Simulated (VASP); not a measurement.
# Ni (Fm-3m) in VASP: further runs

The runs below take Ni through single point, with PBEsol, r2SCAN, r2SCAN+rVV10.

All numbers are computed with VASP 6.6.1; they aren't measurements. Logs are shortened: lines on timing, memory, paths and dates and some standing lists are left out, and cuts for length are marked.

## Step 1: The cell of the first run

Symmetry: Fm-3m, No. 225, cubic system. Conventional cell: a = 3.459 Å, b = 3.459 Å, c = 3.459 Å, α = 90.00°, β = 90.00°, γ = 90.00°. Ni (site symmetry m-3m) has 12 Ni at 2.45 Å within 3.2 Å.

## Step 2: Single point, PBEsol, collinear spin, ferromagnetic start

Input file INCAR:

```
SYSTEM = Ni
PREC = Accurate
ENCUT = 600
EDIFF = 1E-6
ISMEAR = -1
SIGMA = 0.05
LREAL = .False.
LASPH = .True.
NELM = 200
ALGO = Normal
ISIF = 2
LWAVE = .False.
LCHARG = .False.
ISPIN = 2
MAGMOM = 2
LORBIT = 11
LMAXMIX = 4
GGA = PS
NBANDS = 15
GGA_COMPAT = .False.
```

Input file KPOINTS:

```
regular mesh
0
Gamma
  7 7 7
  0 0 0
```

Input file POSCAR:

```
Ni
1.0
    0.0000000000      1.7295522613      1.7295522613
    1.7295522613      0.0000000000      1.7295522613
    1.7295522613      1.7295522613      0.0000000000
Ni
1
Direct
    0.0000000000      0.0000000000      0.0000000000
```

Potentials or basis: VASP PAW PBE potentials, release 64 (Ni).

The run is started by

```sh
> cat potpaw_PBE.64/Ni/POTCAR > POTCAR
> mpirun -np 1 vasp_std > vasp.out
```

OUTCAR:

```text
SYSTEM = Ni
   PREC = Accurate
   ENCUT = 600
   EDIFF = 1E-6
   ISMEAR = -1
   LREAL = .False.
   LASPH = .True.
   NELM = 200
   ISIF = 2
   ISPIN = 2
   LORBIT = 11
   GGA = PS

 ion  position               nearest neighbor table
   1  0.000  0.000  0.000-

  LATTYP: Found a face centered cubic cell.
 ALAT       =     3.4591045226

  Lattice vectors:

 A1 = (   0.0000000000,   1.7295522613,   1.7295522613)
 A2 = (   1.7295522613,   0.0000000000,   1.7295522613)
 A3 = (   1.7295522613,   1.7295522613,   0.0000000000)

Analysis of symmetry for initial positions (statically):
=====================================================================
 Subroutine PRICEL returns:
 Original cell was already a primitive cell.

 Routine SETGRP: Setting up the symmetry group for a
 face centered cubic supercell.

 Subroutine GETGRP returns: Found 48 space group operations
 (whereof 48 operations were pure point group operations)
 out of a pool of 48 trial point group operations.

The static configuration has the point symmetry O_h .

Analysis of symmetry for dynamics (positions and initial velocities):
=====================================================================
 Subroutine PRICEL returns:
 Original cell was already a primitive cell.

 Routine SETGRP: Setting up the symmetry group for a
 face centered cubic supercell.

 Subroutine GETGRP returns: Found 48 space group operations
 (whereof 48 operations were pure point group operations)
 out of a pool of 48 trial point group operations.

The dynamic configuration has the point symmetry O_h .

Analysis of structural, dynamic, and magnetic symmetry:
=====================================================================
 Subroutine PRICEL returns:
 Original cell was already a primitive cell.

 Routine SETGRP: Setting up the symmetry group for a
 face centered cubic supercell.

 Subroutine GETGRP returns: Found 48 space group operations
 (whereof 48 operations were pure point group operations)
 out of a pool of 48 trial point group operations.

The overall configuration has the point symmetry O_h .

 Subroutine INISYM returns: Found 48 space group operations
 (whereof 48 operations are pure point group operations),
 and found     1 'primitive' translations

----------------------------------------------------------------------------------------

                                     Primitive cell

  volume of cell :      10.3474

  direct lattice vectors                    reciprocal lattice vectors
     0.000000000  1.729552261  1.729552261    -0.289092161  0.289092161  0.289092161
     1.729552261  0.000000000  1.729552261     0.289092161 -0.289092161  0.289092161
     1.729552261  1.729552261  0.000000000     0.289092161  0.289092161 -0.289092161

  length of vectors
     2.445956265  2.445956265  2.445956265     0.500722310  0.500722310  0.500722310

  position of ions in fractional coordinates (direct lattice)
     0.000000000  0.000000000  0.000000000

  ion indices of the primitive-cell ions
   primitive index   ion index
                 1           1

----------------------------------------------------------------------------------------

 KPOINTS: regular mesh

Automatic generation of k-mesh.
 Grid dimensions read from file:
 generate k-points for:    7    7    7

 Generating k-lattice:

  Cartesian coordinates                     Fractional coordinates (reciprocal lattice)
    -0.041298880  0.041298880  0.041298880     0.142857143  0.000000000  0.000000000
     0.041298880 -0.041298880  0.041298880     0.000000000  0.142857143  0.000000000
     0.041298880  0.041298880 -0.041298880     0.000000000  0.000000000  0.142857143

  Length of vectors
     0.071531759  0.071531759  0.071531759

  Shift w.r.t. Gamma in fractional coordinates (k-lattice)
     0.000000000  0.000000000  0.000000000

 Subroutine IBZKPT returns following result:
 ===========================================

 Found     20 irreducible k-points:

 Following reciprocal coordinates:
            Coordinates               Weight
  0.000000  0.000000  0.000000      1.000000
  0.142857  0.000000  0.000000      8.000000
  0.285714  0.000000  0.000000      8.000000
  0.428571  0.000000  0.000000      8.000000
  0.142857  0.142857  0.000000      6.000000
  0.285714  0.142857  0.000000     24.000000
[... 12 lines left out ...]
 -0.428571  0.428571  0.142857     24.000000
 -0.285714  0.428571  0.142857     24.000000
   k-points           NKPTS =     20   k-points in BZ     NKDIM =     20   number of bands    NBANDS=     15
   number of dos      NEDOS =    301   number of ions     NIONS =      1
   total plane-waves  NPLWV =   8000
   dimension x,y,z NGX =    20 NGY =   20 NGZ =   20
   dimension x,y,z NGXF=    40 NGYF=   40 NGZF=   40
   ions per type =               1
   NGX,Y,Z   is equivalent  to a cutoff of  13.59, 13.59, 13.59 a.u.
   NGXF,Y,Z  is equivalent  to a cutoff of  27.19, 27.19, 27.19 a.u.
 SYSTEM =  Ni
   PREC   = accura    normal or accurate (medium, high low for compatibility)
   ISTART =      0    job   : 0-new  1-cont  2-samecut
   ICHARG =      2    charge: 1-file 2-atom 10-const
   ISPIN  =      2    spin polarized calculation?
   LNONCOLLINEAR =      F non collinear calculations
   LSORBIT =      F    spin-orbit coupling
   LASPH  =      T    aspherical Exc in radial PAW
   ENCUT  =  600.0 eV  44.10 Ry    6.64 a.u.   4.89  4.89  4.89*2*pi/ulx,y,z
   NELM   =    200;   NELMIN=  2; NELMDL= -5     # of ELM steps
   EDIFF  = 0.1E-05   stopping-criterion for ELM
   LREAL  =      F    real-space projection
   EDIFFG = 0.1E-04   stopping-criterion for IOM
   NSW    =      0    number of steps for IOM
   IBRION =     -1    ionic relax: 0-MD 1-quasi-New 2-CG
   NFREE  =      0    steps in history (QN), initial steepest desc. (CG)
   ISIF   =      2    stress and relaxation
   ISYM   =      2    0-nonsym 1-usesym 2-fastsym
   POTIM  = 0.5000    time-step for ionic-motion
   TEBEG  =    0.0;   TEEND  =   0.0 temperature during run
   PSTRESS=    0.0 pullay stress
   NELECT =      10.0000    total number of electrons
   NUPDOWN=      -1.0000    fix difference up-down
   EMIN   =  10.00;   EMAX   =-10.00  energy-range for DOS
   EFERMI =   0.00;   METHOD = LEGACY
   ISMEAR =    -1;   SIGMA  =   0.05  broadening in eV -4-tet -1-fermi 0-gaus
   EFERMI_NEDOS =   21; number of points for ismear=-14 and -15
   IALGO  =     38    algorithm
   IMIX   =      4    mixing-type and parameters
     AMIX     =   0.40;   BMIX     =  1.00
     AMIX_MAG =   1.60;   BMIX_MAG =  1.00
  volume/ion in A,a.u.               =      10.35        69.83
  Fermi-wavevector in a.u.,A,eV,Ry     =   1.618569  3.058651 35.644063  2.619765
  Thomas-Fermi vector in A             =   2.712811
   LORBIT       =     11    0 simple, 1 ext, 2 COOP (PROOUT), +10 PAW based schemes
   GGA     = PS    functional components
   LHFCALC =     F    Hartree Fock is set to
   AEXX    =    0.0000 exact exchange contribution
   IVDW    =     0    specifies the selected vdW correction
   LEPSILON=     F    determine dielectric tensor
   LRPA    =     F    only Hartree local field effects (RPA)
 spin polarized calculation
  energy-cutoff  :      600.00
  volume of cell :       10.35
 maximum number of plane-waves:       354
   NGX =  9   NGY =  9   NGZ =  9

 number of electron      10.0000000 magnetization       2.0000000

 number of electron       9.9999994 magnetization       0.4403145

 Free energy of the ion-electron system (eV)
  ---------------------------------------------------
  ext. energy  EPLUGINS =         0.00000000
  ---------------------------------------------------
  free energy    TOTEN  =        -6.13807497 eV

  energy without entropy =       -6.12182064  energy(sigma->0) =       -6.12994781

 E-fermi :   9.9391     XC(G=0): -13.7324

 val. band max:        9.9294929672   @ k =   0.4286   0.0000   0.0000
 cond. band min:       9.9730707117   @ k =  -0.4286   0.2857   0.0000
 fundamental gap:      0.0435777444
 Fermi energy:         9.9390944531

 spin component 1

 k-point     1 :       0.0000    0.0000    0.0000
  band No.  band energies     occupation
      1       0.5072      1.00000
      2       7.4827      1.00000
      3       7.4827      1.00000
      4       7.4827      1.00000
      5       8.7463      1.00000
      6       8.7463      1.00000
      7      34.0293      0.00000
      8      38.2830      0.00000
      9      38.2830      0.00000
     10      38.2830      0.00000
     11      41.3967      0.00000
     12      41.3967      0.00000
     13      41.3967      0.00000
     14      44.2573      0.00000
     15      51.1475      0.00000

 k-point     2 :       0.1429    0.0000    0.0000
  band No.  band energies     occupation
      1       1.3194      1.00000
      2       7.2823      1.00000
      3       7.6428      1.00000
      4       7.6428      1.00000
      5       8.6945      1.00000
      6       8.6945      1.00000
      7      30.4085      0.00000
      8      35.0510      0.00000
      9      37.1066      0.00000
     10      37.1066      0.00000
     11      42.4179      0.00000
     12      43.0802      0.00000
     13      43.0802      0.00000
     14      47.4260      0.00000
     15      47.4260      0.00000
[... 292 lines left out ...]
      2       6.0056      1.00000
      3       7.8162      1.00000
      4       9.0739      1.00000
      5       9.4838      0.99989
      6      13.4205      0.00000
      7      21.7433      0.00000
      8      21.7982      0.00000
      9      23.2577      0.00000
     10      35.3898      0.00000
     11      38.9716      0.00000
     12      47.2957      0.00000
     13      54.7008      0.00000
     14      57.3344      0.00000
     15      57.8950      0.00000

 k-point    20 :      -0.2857    0.4286    0.1429
  band No.  band energies     occupation
      1       6.0376      1.00000
      2       6.3821      1.00000
      3       7.1200      1.00000
      4       8.6937      1.00000
      5       9.4804      0.99990
      6      16.8168      0.00000
      7      17.2628      0.00000
      8      20.6923      0.00000
      9      24.1116      0.00000
     10      37.2789      0.00000
     11      43.6986      0.00000
     12      44.9133      0.00000
     13      49.8559      0.00000
     14      55.4815      0.00000
     15      56.4093      0.00000
 Fermi energy:         9.9390944531

 spin component 2

 k-point     1 :       0.0000    0.0000    0.0000
  band No.  band energies     occupation
      1       0.4820      1.00000
      2       8.0159      1.00000
      3       8.0159      1.00000
      4       8.0159      1.00000
      5       9.1598      1.00000
      6       9.1598      1.00000
      7      33.9314      0.00000
      8      38.2582      0.00000
      9      38.2582      0.00000
     10      38.2582      0.00000
     11      41.4740      0.00000
     12      41.4740      0.00000
     13      41.4740      0.00000
     14      44.1789      0.00000
     15      51.2899      0.00000

 k-point     2 :       0.1429    0.0000    0.0000
  band No.  band energies     occupation
      1       1.2960      1.00000
      2       7.7945      1.00000
      3       8.1753      1.00000
      4       8.1753      1.00000
      5       9.1108      1.00000
      6       9.1108      1.00000
      7      30.4512      0.00000
      8      34.9762      0.00000
      9      37.1387      0.00000
     10      37.1387      0.00000
     11      42.3873      0.00000
     12      43.0798      0.00000
     13      43.0798      0.00000
     14      47.5458      0.00000
     15      47.5458      0.00000
[... 293 lines left out ...]
      3       8.2386      1.00000
      4       9.4855      0.99989
      5      10.0919      0.04494
      6      13.6270      0.00000
      7      21.8532      0.00000
      8      21.9005      0.00000
      9      23.3155      0.00000
     10      35.4278      0.00000
     11      39.0448      0.00000
     12      47.2917      0.00000
     13      55.2156      0.00000
     14      57.8424      0.00000
     15      57.9888      0.00000

 k-point    20 :      -0.2857    0.4286    0.1429
  band No.  band energies     occupation
      1       6.3028      1.00000
      2       6.7916      1.00000
      3       7.5498      1.00000
      4       9.0914      1.00000
      5      10.0892      0.04735
      6      16.9721      0.00000
      7      17.4112      0.00000
      8      20.8127      0.00000
      9      24.1835      0.00000
     10      37.3010      0.00000
     11      43.6836      0.00000
     12      44.9675      0.00000
     13      50.0222      0.00000
     14      55.4342      0.00000
     15      57.4235      0.00000

------------------------ aborting loop because EDIFF is reached ----------------------------------------

  FORCE on cell =-STRESS in cart. coord.  units (eV):
  Direction    XX          YY          ZZ          XY          YZ          ZX
  --------------------------------------------------------------------------------------
  -------------------------------------------------------------------------------------
  Total       -0.0137092     -0.0137092     -0.0137092      0.0000000      0.0000000      0.0000000
  in kB       -2.1227154     -2.1227154     -2.1227154      0.0000000      0.0000000      0.0000000
  external PRESSURE =      -2.1227154 kB  Pullay stress =       0.0000000 kB

 VOLUME and BASIS-vectors are now :
 -----------------------------------------------------------------------------
  energy-cutoff  :      600.00
  volume of cell :       10.35
      direct lattice vectors                 reciprocal lattice vectors
     0.000000000  1.729552261  1.729552261    -0.289092161  0.289092161  0.289092161
     1.729552261  0.000000000  1.729552261     0.289092161 -0.289092161  0.289092161
     1.729552261  1.729552261  0.000000000     0.289092161  0.289092161 -0.289092161

 POSITION                                       TOTAL-FORCE (eV/Angst)
 -----------------------------------------------------------------------------------
      0.00000      0.00000      0.00000        -0.000000      0.000000     -0.000000
 -----------------------------------------------------------------------------------
    total drift:                                0.000000      0.000000      0.000000

  FREE ENERGIE OF THE ION-ELECTRON SYSTEM (eV)
  ---------------------------------------------------
  free  energy   TOTEN  =        -6.1380749702 eV

  energy  without entropy=       -6.1218206403  energy(sigma->0) =       -6.12994781

 total charge

# of ion       s       p       d       tot
------------------------------------------
    1        0.517   0.544   8.349   9.410

 magnetization (x)

# of ion       s       p       d       tot
------------------------------------------
    1       -0.009  -0.022   0.478   0.447
```

Wall time 17 s (1 thread of Intel Xeon 8481C, shared host); peak memory 0.13 GiB.

What came out:

| Item | Value |
| --- | --- |
| Free energy | -6.1381 eV |
| Pressure | -0.2 GPa |
| Net moment | 0.44 μB per cell |
| Site moments | Ni +0.45 μB |
| Valence electrons inside the program's atomic spheres | Ni 9.41 |

Levels at points of the mesh, in eV from the Fermi level:
Spin up:
| k point | band 1 | band 2 | band 3 | band 4 | band 5 | band 6 | band 7 | band 8 | band 9 | band 10 |
| --- | --- | --- | --- | --- | --- | --- | --- | --- | --- | --- |
| (0.00, 0.00, 0.00) | -9.43 | -2.46 | -2.46 | -2.46 | -1.19 | -1.19 | 24.09 | 28.34 | 28.34 | 28.34 |
Spin down:
```tsv
k point	band 1	band 2	band 3	band 4	band 5	band 6	band 7	band 8	band 9	band 10
(0.00, 0.00, 0.00)	-9.46	-1.92	-1.92	-1.92	-0.78	-0.78	23.99	28.32	28.32	28.32
```

Caveat: the k points lie up to 0.45 Å⁻¹ apart; the PAW data sets were made with another functional, which shifts forces and pressure a little.

(Part 1 of 2 ends here.)
